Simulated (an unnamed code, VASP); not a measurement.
**GaP: VASP beside the unnamed code**

POSCAR

```
GaP
1.0
    1.9717656406     -5.2025302881      0.0000000000
    1.9717656406      5.2025302881      0.0000000000
    0.0000000000      0.0000000000      3.9168857995
Ga P
2 2
Direct
    0.8540000000      0.1460000000      0.7500000000
    0.1460000000      0.8540000000      0.2500000000
    0.5500000000      0.4500000000      0.7500000000
    0.4500000000      0.5500000000      0.2500000000
```

The input INCAR.step1:

```
  PREC = Accurate
  ENCUT = 520
  ISMEAR = 0
  SIGMA = 0.1
  LREAL = F
  LASPH = T
  NELM = 60
  NBANDS = 26
  GGA = PE
  ALGO = Normal
  EDIFF = 1E-4
  LWAVE = T
  LCHARG = F
```

The input INCAR.step2:

```
  PREC = Accurate
  ENCUT = 520
  EDIFF = 1E-7
  ISMEAR = 0
  SIGMA = 0.1
  LREAL = F
  LASPH = T
  NELM = 60
  ALGO = Normal
  ISIF = 2
  LWAVE = F
  LCHARG = F
  METAGGA = R2SCAN
  LMIXTAU = T
  NBANDS = 26
  ISTART = 1
```

KPOINTS

```
Automatic mesh
0
Gamma
  6 6 6
```

Input for the unnamed code:

```yaml
crystal:
  lattice:
    - [1.9717656406, -5.2025302881, 0.0]
    - [1.9717656406, 5.2025302881, 0.0]
    - [0.0, 0.0, 3.9168857995]
  atoms:
    - { symbol: Ga, position: [0.854, 0.146, 0.75] }
    - { symbol: Ga, position: [0.146, 0.854, 0.25] }
    - { symbol: P, position: [0.55, 0.45, 0.75] }
    - { symbol: P, position: [0.45, 0.55, 0.25] }
basis:
  ecutwfc: 500
kpoints:
  mp_grid: { grid: [6, 6, 6] }
hamiltonian:
  xc: r2scan
scf:
  occupations: { method: gaussian, width: 0.1 }
  lower_state_search: "off"
output:
  forces: true
  stress: true
  eigenvalues: true
```

Alike in both runs: task single point; functional r2SCAN; k mesh 6 × 6 × 6; occupations gaussian, width 0.1 eV; no spin polarisation.

```csv
,VASP,unnamed code
version,VASP 6.6.1,unnamed code
potentials or method,"VASP PAW PBE potentials, release 64 (Ga_d, P)","scalar-relativistic, plane waves, PAW"
plane-wave cutoff (eV),520,500
valence electrons in the cell,36,36
```

|  | VASP | unnamed code | unnamed code less VASP |
| --- | --- | --- | --- |
| gap on the k mesh at the Fermi level (eV) | none | none | - |
| pressure (GPa) | 1.2 | 1.3 | +0.12 |
| traceless stress, the component that is largest in VASP (GPa) | 2.68 | 2.90 | +0.214 |
| rms of the force components (eV/Å) | 0.223 | 0.239 | +0.0162 |

VASP's potentials were made for PBE, not for r2SCAN. Atom by atom the forces differ by 0.016 eV/Å (rms over components). A gap of «none» marks a metal or a gap that the smearing closes. The functional is the same, so the differences come from potentials, cutoffs and numerics.

Run times:

|  | VASP | unnamed code |
| --- | --- | --- |
| wall time | not given | 16 s |
| run on | 1 core | 1 thread |
| processor | AMD EPYC 7R43 (Zen 3) | Arm Neoverse V2 |
| launch command | `mpirun -np 1 vasp_std > vasp.out` | `dft run input.yaml --threads 1 --pin off --max-ram 3072MiB --backend cpu --events-out ev --progress --plain --runs-dir out` |

Each run was timed once on a host shared with other jobs, which can slow it. A run may also have computed things that aren't shown. The unnamed code was a development build. These times show the scale of the cost.
